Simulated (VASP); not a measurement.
Wanted: the native input for a VASP 6.6.1 run.

| Item | Value |
| --- | --- |
| Task | single point |
| Functional | PBEsol |
| Potentials or basis | VASP PAW PBE potentials, release 64 (Ti_sv) |
| Cutoff | 500 eV |
| k mesh | 7 × 7 × 4 |
| Occupations | methfessel-paxton, width 0.1 eV |
| Spin | no spin polarisation |
| Dipole correction | no |
| Further INCAR settings | ALGO = Normal; EDIFF = 1e-06; NBANDS = 19 |

The structure of Ti lies in POSCAR:

```
Ti
1.0
    2.8164977265      0.0000000000      0.0000000000
   -1.4082488632      2.4391585808      0.0000000000
    0.0000000000      0.0000000000      4.5343721905
Ti
2
Direct
    0.3333333333      0.6666666667      0.2500000000
    0.6666666667      0.3333333333      0.7500000000
```

One way to write it, as run:

INCAR

```
PREC = Accurate
ENCUT = 500
EDIFF = 1E-6
ISMEAR = 1
SIGMA = 0.1
LREAL = False
LASPH = True
NELM = 120
ALGO = Normal
ISIF = 2
LWAVE = False
LCHARG = False
GGA = PS
NBANDS = 19
GGA_COMPAT = False
```

KPOINTS

```
Automatic mesh
0
Gamma
  7 7 4
```

Potentials or basis: VASP PAW PBE potentials, release 64 (Ti_sv).

Command:

```console
$ cat potpaw_PBE.64/Ti_sv/POTCAR > POTCAR
$ mpirun -np 1 vasp_std > vasp.out
```

It gave:

```
Pressure               : 9.4 GPa
Band gap on the k mesh : zero (bands 12 and 13 overlap by 1.00 eV)
```

Caveat: the k points lie up to 0.37 Å⁻¹ apart, too coarse for converged energies and pressures of a metal; the PAW data sets were made with another functional, which shifts forces and pressure a little.

It took 15 s on 1 thread of Intel Xeon 8481C, with other jobs on the host, peak memory 0.15 GiB.
